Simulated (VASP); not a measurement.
# Rb3NaO2 (P4/mmm) in VASP: further runs

The runs below take Rb3NaO2 through single point, with PBE.

Program: VASP 6.6.1. These are calculated values, not measurements. Logs are shortened: lines on timing, memory, paths and dates and some standing lists are left out, and cuts for length are marked.

### Step 1. The cell of the first run

Symmetry: P4/mmm, No. 123, tetragonal system. The conventional cell has a = 5.288 Å, b = 5.288 Å, c = 6.060 Å, α = 90.00°, β = 90.00°, γ = 90.00°. Rb (site symmetry 4/mmm) has 6 Rb at 3.03 to 3.74 Å and 8 O at 4.02 Å within 4.1 Å. Rb (site symmetry 4/mmm) has 2 Na at 3.03 Å and 4 Rb at 3.74 Å and 8 O at 4.02 Å within 4.1 Å. Within 3.5 Å of Rb (site symmetry 4/mmm) lie 4 O at 2.64 Å and 2 Rb at 3.03 Å. Within 3.5 Å of Na (site symmetry 4/mmm) lie 4 O at 2.64 Å and 2 Rb at 3.03 Å. Within 3.5 Å of O (site symmetry mmm) lie 2 Rb at 2.64 Å and 2 Na at 2.64 Å.

The cell was generated, and may not be a known phase.

### Step 2. Single point, PBE

The input, INCAR:

```
SYSTEM = Rb3NaO2
PREC = Accurate
ENCUT = 600
EDIFF = 1E-6
ISMEAR = 0
SIGMA = 0.15
LREAL = .FALSE.
LASPH = .TRUE.
NELM = 120
ALGO = Normal
ISIF = 2
LWAVE = .FALSE.
LCHARG = .FALSE.
GGA = PE
NBANDS = 32
GGA_COMPAT = .FALSE.
```

The input, KPOINTS:

```
Automatic mesh
0
G
  3 3 2
  0 0 0
```

The input, POSCAR:

```
Rb3NaO2
1.0
    5.2880596479      0.0000000000      0.0000000000
    0.0000000000      5.2880596479      0.0000000000
    0.0000000000      0.0000000000      6.0595723529
Rb Na O
3 1 2
Direct
    0.0000000000      0.0000000000      0.5000000000
    0.5000000000      0.5000000000      0.5000000000
    0.0000000000      0.0000000000      0.0000000000
    0.5000000000      0.5000000000      0.0000000000
    0.5000000000      0.0000000000      0.0000000000
    0.0000000000      0.5000000000      0.0000000000
```

Potentials or basis: VASP PAW PBE potentials, release 64 (Rb_sv, Na_pv, O).

On the command line:

```bash
cat potpaw_PBE.64/Rb_sv/POTCAR potpaw_PBE.64/Na_pv/POTCAR potpaw_PBE.64/O/POTCAR > POTCAR
mpirun -np 1 vasp_std > vasp.out
```

OUTCAR:

```text
SYSTEM = Rb3NaO2
   PREC = Accurate
   ENCUT = 600
   EDIFF = 1E-6
   ISMEAR = 0
   LREAL = .FALSE.
   LASPH = .TRUE.
   NELM = 120
   ISIF = 2
   GGA = PE

 ion  position               nearest neighbor table
   1  0.000  0.000  0.500-   3 3.03   3 3.03   2 3.74   2 3.74   2 3.74   2 3.74
   2  0.500  0.500  0.500-   4 3.03   4 3.03   1 3.74   1 3.74   1 3.74   1 3.74   3 4.81   3 4.81
                             3 4.81   3 4.81   3 4.81   3 4.81   3 4.81   3 4.81
   3  0.000  0.000  0.000-   5 2.64   6 2.64   6 2.64   5 2.64   1 3.03   1 3.03   4 3.74   4 3.74
                             4 3.74   4 3.74   2 4.81   2 4.81   2 4.81   2 4.81   2 4.81   2 4.81
   4  0.500  0.500  0.000-   2 3.03   2 3.03   3 3.74   3 3.74   3 3.74   3 3.74
   5  0.500  0.000  0.000-   3 2.64   3 2.64
   6  0.000  0.500  0.000-   3 2.64   3 2.64

  LATTYP: Found a simple tetragonal cell.
 ALAT       =     5.2880596479
 C/A-ratio  =     1.1458971260

  Lattice vectors:

 A1 = (   5.2880596479,   0.0000000000,   0.0000000000)
 A2 = (   0.0000000000,   5.2880596479,   0.0000000000)
 A3 = (   0.0000000000,   0.0000000000,   6.0595723529)

Analysis of symmetry for initial positions (statically):
=====================================================================
 Subroutine PRICEL returns:
 Original cell was already a primitive cell.

 Routine SETGRP: Setting up the symmetry group for a
 simple tetragonal supercell.

 Subroutine GETGRP returns: Found 16 space group operations
 (whereof 16 operations were pure point group operations)
 out of a pool of 16 trial point group operations.

The static configuration has the point symmetry D_4h.

Analysis of symmetry for dynamics (positions and initial velocities):
=====================================================================
 Subroutine PRICEL returns:
 Original cell was already a primitive cell.

 Routine SETGRP: Setting up the symmetry group for a
 simple tetragonal supercell.

 Subroutine GETGRP returns: Found 16 space group operations
 (whereof 16 operations were pure point group operations)
 out of a pool of 16 trial point group operations.

The dynamic configuration has the point symmetry D_4h.

 Subroutine INISYM returns: Found 16 space group operations
 (whereof 16 operations are pure point group operations),
 and found     1 'primitive' translations

[... 84 lines left out ...]
   LREAL  =      F    real-space projection
   EDIFFG = 0.1E-04   stopping-criterion for IOM
   NSW    =      0    number of steps for IOM
   IBRION =     -1    ionic relax: 0-MD 1-quasi-New 2-CG
   NFREE  =      0    steps in history (QN), initial steepest desc. (CG)
   ISIF   =      2    stress and relaxation
   ISYM   =      2    0-nonsym 1-usesym 2-fastsym
   POTIM  = 0.5000    time-step for ionic-motion
   TEBEG  =    0.0;   TEEND  =   0.0 temperature during run
   PSTRESS=    0.0 pullay stress
   NELECT =      46.0000    total number of electrons
   NUPDOWN=      -1.0000    fix difference up-down
   EMIN   =  10.00;   EMAX   =-10.00  energy-range for DOS
   EFERMI =   0.00;   METHOD = LEGACY
   ISMEAR =     0;   SIGMA  =   0.15  broadening in eV -4-tet -1-fermi 0-gaus
   EFERMI_NEDOS =   21; number of points for ismear=-14 and -15
   IALGO  =     38    algorithm
   IMIX   =      4    mixing-type and parameters
     AMIX     =   0.40;   BMIX     =  1.00
     AMIX_MAG =   1.60;   BMIX_MAG =  1.00
  volume/ion in A,a.u.               =      28.24       190.58
  Fermi-wavevector in a.u.,A,eV,Ry     =   1.060024  2.003156 15.288212  1.123652
  Thomas-Fermi vector in A             =   2.195391
   LORBIT       =      0    0 simple, 1 ext, 2 COOP (PROOUT), +10 PAW based schemes
   GGA     = PE    functional components
   LHFCALC =     F    Hartree Fock is set to
   AEXX    =    0.0000 exact exchange contribution
   IVDW    =     0    specifies the selected vdW correction
   LEPSILON=     F    determine dielectric tensor
   LRPA    =     F    only Hartree local field effects (RPA)
 non-spin polarized calculation
 Gauss-broadening in eV      SIGMA  =   0.15
  energy-cutoff  :      600.00
  volume of cell :      169.45
 maximum number of plane-waves:      5672
 NGX is ok and might be reduce to    42

 number of electron      45.9999988 magnetization

 Free energy of the ion-electron system (eV)
  ---------------------------------------------------
  ext. energy  EPLUGINS =         0.00000000
  ---------------------------------------------------
  free energy    TOTEN  =       -16.39430586 eV

  energy without entropy =      -16.34123294  energy(sigma->0) =      -16.36776940

 E-fermi :   1.3631     XC(G=0):  -7.7449

 val. band max:        1.2887419901   @ k =   0.0000   0.0000   0.0000
 cond. band min:       1.4209021070   @ k =   0.3333   0.0000   0.0000
 fundamental gap:      0.1321601169
 Fermi energy:         1.3630944468

 k-point     1 :       0.0000    0.0000    0.0000
  band No.  band energies     occupation
      1     -28.3520      2.00000
      2     -28.1994      2.00000
      3     -24.5900      2.00000
      4     -22.5797      2.00000
      5     -22.2691      2.00000
      6     -22.2691      2.00000
[... 199 lines left out ...]
     31       6.0986      0.00000
     32       6.3169      0.00000

------------------------ aborting loop because EDIFF is reached ----------------------------------------

  FORCE on cell =-STRESS in cart. coord.  units (eV):
  Direction    XX          YY          ZZ          XY          YZ          ZX
  --------------------------------------------------------------------------------------
  -------------------------------------------------------------------------------------
  Total        0.1154463      0.1154463      0.4809897      0.0000000      0.0000000     -0.0000000
  in kB        1.0915807      1.0915807      4.5479084      0.0000000      0.0000000     -0.0000000
  external PRESSURE =       2.2436899 kB  Pullay stress =       0.0000000 kB

 VOLUME and BASIS-vectors are now :
 -----------------------------------------------------------------------------
  energy-cutoff  :      600.00
  volume of cell :      169.45
      direct lattice vectors                 reciprocal lattice vectors
     5.288059648  0.000000000  0.000000000     0.189105280  0.000000000  0.000000000
     0.000000000  5.288059648  0.000000000     0.000000000  0.189105280  0.000000000
     0.000000000  0.000000000  6.059572353     0.000000000  0.000000000  0.165028147

 POSITION                                       TOTAL-FORCE (eV/Angst)
 -----------------------------------------------------------------------------------
      0.00000      0.00000      3.02979         0.000000      0.000000      0.000000
      2.64403      2.64403      3.02979         0.000000      0.000000      0.000000
      0.00000      0.00000      0.00000         0.000000      0.000000      0.000000
      2.64403      2.64403      0.00000         0.000000      0.000000      0.000000
      2.64403      0.00000      0.00000         0.000000      0.000000      0.000000
      0.00000      2.64403      0.00000         0.000000      0.000000      0.000000
 -----------------------------------------------------------------------------------
    total drift:                                0.000000      0.000000     -0.000000

  FREE ENERGIE OF THE ION-ELECTRON SYSTEM (eV)
  ---------------------------------------------------
  free  energy   TOTEN  =       -16.3943058610 eV

  energy  without entropy=      -16.3412329442  energy(sigma->0) =      -16.36776940
```

OSZICAR:

```text
N       E                     dE             d eps       ncg     rms          rms(c)
DAV:   1     0.406120431552E+03    0.40612E+03   -0.22906E+04   384   0.148E+03
DAV:   2     0.101921812711E+02   -0.39593E+03   -0.37699E+03   472   0.344E+02
DAV:   3    -0.245603896191E+02   -0.34753E+02   -0.34498E+02   472   0.106E+02
DAV:   4    -0.273415056219E+02   -0.27811E+01   -0.27733E+01   672   0.223E+01
DAV:   5    -0.273666918355E+02   -0.25186E-01   -0.25183E-01   464   0.245E+00    0.159E+01
DAV:   6    -0.181899941924E+02    0.91767E+01   -0.53343E+01   464   0.251E+01    0.127E+01
DAV:   7    -0.171459593647E+02    0.10440E+01   -0.61645E+00   472   0.929E+00    0.475E+00
DAV:   8    -0.166885449254E+02    0.45741E+00   -0.44073E+00   480   0.594E+00    0.502E+00
DAV:   9    -0.164855757742E+02    0.20297E+00   -0.26189E+00   488   0.368E+00    0.165E+00
DAV:  10    -0.164035278104E+02    0.82048E-01   -0.43681E-01   464   0.171E+00    0.129E+00
DAV:  11    -0.163960674726E+02    0.74603E-02   -0.17416E-02   544   0.589E-01    0.420E-01
DAV:  12    -0.163958065362E+02    0.26094E-03   -0.18143E-02   472   0.333E-01    0.389E-01
DAV:  13    -0.163943457873E+02    0.14607E-02   -0.55515E-03   480   0.200E-01    0.812E-02
DAV:  14    -0.163943140843E+02    0.31703E-04   -0.23502E-04   472   0.613E-02    0.378E-02
DAV:  15    -0.163943155264E+02   -0.14422E-05   -0.10760E-04   496   0.302E-02    0.286E-02
DAV:  16    -0.163943068973E+02    0.86292E-05   -0.15103E-05   440   0.112E-02    0.970E-03
DAV:  17    -0.163943058526E+02    0.10446E-05   -0.48649E-06   392   0.592E-03    0.231E-03
DAV:  18    -0.163943058610E+02   -0.84096E-08   -0.44206E-07   272   0.269E-03
   1 F= -.16394306E+02 E0= -.16367769E+02  d E =-.530729E-01
```

stdout:

```text
POSCAR found type information on POSCAR RbNaO
 POSCAR found :  3 types and       6 ions
 scaLAPACK will be used
 LDA part: xc-table for (Slater+PW92), standard interpolation
 POSCAR, INCAR and KPOINTS ok, starting setup
 FFT: planning ... GRIDC
 FFT: planning ... GRID_SOFT
 FFT: planning ... GRID
 WAVECAR not read
 entering main loop
```

It took 68 s on 1 thread of Intel Xeon 8481C, shared host; peak memory 0.28 GiB.

Results:

```yaml
Free_energy: -16.3943 eV
Pressure: 0.2 GPa
Band_gap_on_the_k_mesh: zero (filled and empty bands touch)
```

Stress tensor (GPa, compression positive):
```
0.11 0.00 0.00
0.00 0.11 0.00
0.00 0.00 0.45
```

Levels at points of the mesh, in eV from the Fermi level:
```tsv
k point	band 19	band 20	band 21	band 22	band 23	band 24	band 25	band 26	band 27	band 28
(0.00, 0.00, 0.00)	-1.10	-0.98	-0.98	-0.91	-0.07	-0.07	0.81	2.24	2.36	2.51
(0.00, 0.00, 0.50)	-1.20	-1.03	-1.03	-0.08	-0.08	0.44	1.44	2.32	2.40	3.51
```

Caveat: the k points lie up to 0.52 Å⁻¹ apart; semilocal functionals underestimate gaps, and a narrow one can read as zero.

### Step 3. Single point, PBE

This run uses another cell than the first one, of 32.10 Å³/atom.

The input, INCAR:

```
PREC     = Accurate       # precision mode
ENCUT    = 600            # plane-wave cutoff, eV
EDIFF    = 1E-6           # SCF threshold, eV
ISMEAR   = 0              # smearing method
SIGMA    = 0.15           # smearing width, eV
LREAL    = F              # projectors in reciprocal space
LASPH    = T              # aspherical terms in the spheres
NELM     = 120            # most SCF steps
ALGO     = Normal         # electronic algorithm
ISIF     = 2              # what is computed and relaxed
LWAVE    = F              # write WAVECAR
LCHARG   = T              # write CHGCAR
GGA      = PE             # functional
LELF     = T              # ELF
LVHAR    = T            
NBANDS   = 32             # bands
GGA_COMPAT= F
```

The input, KPOINTS:

```
regular mesh
0
Gamma
  2 2 3
```

The input, POSCAR:

```
Rb3NaO2
1.0
    6.3751171531      0.0000000000      0.0000000000
    0.0000000000      6.3751171531      0.0000000000
    0.0000000000      0.0000000000      4.7396200665
Rb Na O
3 1 2
Direct
    0.0000000000      0.5000000000      0.5000000000
    0.5000000000      0.0000000000      0.5000000000
    0.5000000000      0.5000000000      0.5000000000
    0.0000000000      0.0000000000      0.0000000000
    0.0000000000      0.0000000000      0.5000000000
    0.5000000000      0.5000000000      0.0000000000
```

Potentials or basis: VASP PAW PBE potentials, release 64 (Rb_sv, Na_pv, O).

On the command line:

```bash
cat potpaw_PBE.64/Rb_sv/POTCAR potpaw_PBE.64/Na_pv/POTCAR potpaw_PBE.64/O/POTCAR > POTCAR
mpirun -np 1 vasp_std > vasp.out
```

OUTCAR:

```text
PREC = Accurate
   ENCUT = 600
   EDIFF = 1E-6
   ISMEAR = 0
   LREAL = F
   LASPH = T
   NELM = 120
   ISIF = 2
   GGA = PE

 ion  position               nearest neighbor table
   1  0.000  0.500  0.500-   3 3.19   5 3.19   5 3.19   3 3.19   4 3.97   4 3.97   4 3.97   4 3.97
                             2 4.51   2 4.51   2 4.51   2 4.51   3 5.71   3 5.71   3 5.71   3 5.71
   2  0.500  0.000  0.500-   3 3.19   5 3.19   3 3.19   5 3.19   4 3.97   4 3.97   4 3.97   4 3.97
                             1 4.51   1 4.51   1 4.51   1 4.51   3 5.71   3 5.71   3 5.71   3 5.71
   3  0.500  0.500  0.500-   6 2.37   6 2.37   1 3.19   2 3.19   2 3.19   1 3.19   2 5.71   2 5.71
                             2 5.71   1 5.71   2 5.71   1 5.71   1 5.71   1 5.71
   4  0.000  0.000  0.000-   5 2.37   5 2.37   1 3.97   1 3.97   2 3.97   2 3.97   1 3.97   1 3.97
                             2 3.97   2 3.97
   5  0.000  0.000  0.500-   4 2.37   4 2.37   1 3.19   2 3.19   1 3.19   2 3.19
   6  0.500  0.500  0.000-   3 2.37   3 2.37

  LATTYP: Found a simple tetragonal cell.
 ALAT       =     6.3751171531
 C/A-ratio  =     0.7434561519

  Lattice vectors:

 A1 = (   6.3751171531,   0.0000000000,   0.0000000000)
 A2 = (   0.0000000000,   6.3751171531,   0.0000000000)
[... 171 lines left out ...]
 Fermi energy:         1.3676205526

 k-point     1 :       0.0000    0.0000    0.0000
  band No.  band energies     occupation
      1     -27.7628      2.00000
      2     -27.7211      2.00000
      3     -26.4643      2.00000
      4     -23.2614      2.00000
      5     -23.2614      2.00000
      6     -23.0038      2.00000
[... 199 lines left out ...]
     31       5.4018      0.00000
     32       6.0133      0.00000

------------------------ aborting loop because EDIFF is reached ----------------------------------------

  FORCE on cell =-STRESS in cart. coord.  units (eV):
  Direction    XX          YY          ZZ          XY          YZ          ZX
  --------------------------------------------------------------------------------------
  -------------------------------------------------------------------------------------
  Total       -0.1342394     -0.1342394      1.0687128      0.0000000     -0.0000000     -0.0000000
  in kB       -1.1165310     -1.1165310      8.8889756      0.0000000     -0.0000000     -0.0000000
  external PRESSURE =       2.2186379 kB  Pullay stress =       0.0000000 kB

 VOLUME and BASIS-vectors are now :
 -----------------------------------------------------------------------------
  energy-cutoff  :      600.00
  volume of cell :      192.63
      direct lattice vectors                 reciprocal lattice vectors
     6.375117153  0.000000000  0.000000000     0.156859862  0.000000000  0.000000000
     0.000000000  6.375117153  0.000000000     0.000000000  0.156859862  0.000000000
     0.000000000  0.000000000  4.739620066     0.000000000  0.000000000  0.210987376

 POSITION                                       TOTAL-FORCE (eV/Angst)
 -----------------------------------------------------------------------------------
      0.00000      3.18756      2.36981         0.000000      0.000000      0.000000
      3.18756      0.00000      2.36981         0.000000      0.000000      0.000000
      3.18756      3.18756      2.36981         0.000000      0.000000      0.000000
      0.00000      0.00000      0.00000         0.000000      0.000000      0.000000
      0.00000      0.00000      2.36981         0.000000      0.000000      0.000000
      3.18756      3.18756      0.00000         0.000000      0.000000      0.000000
 -----------------------------------------------------------------------------------
    total drift:                                0.000000      0.000000      0.000000

  FREE ENERGIE OF THE ION-ELECTRON SYSTEM (eV)
  ---------------------------------------------------
  free  energy   TOTEN  =       -17.3506986905 eV

  energy  without entropy=      -17.3266068671  energy(sigma->0) =      -17.33865278
```

Run time: 82 s. Hardware: 1 thread of Intel Xeon 8481C, shared host; peak memory 0.34 GiB.

What came out:

- Free energy: -17.3507 eV
- Pressure: 0.2 GPa
- Band gap on the k mesh: zero (filled and empty bands touch)

Caveat: the k points lie up to 0.49 Å⁻¹ apart; semilocal functionals underestimate gaps, and a narrow one can read as zero.

The gap in the log of VASP goes by the Fermi energy; the results here count the filled bands.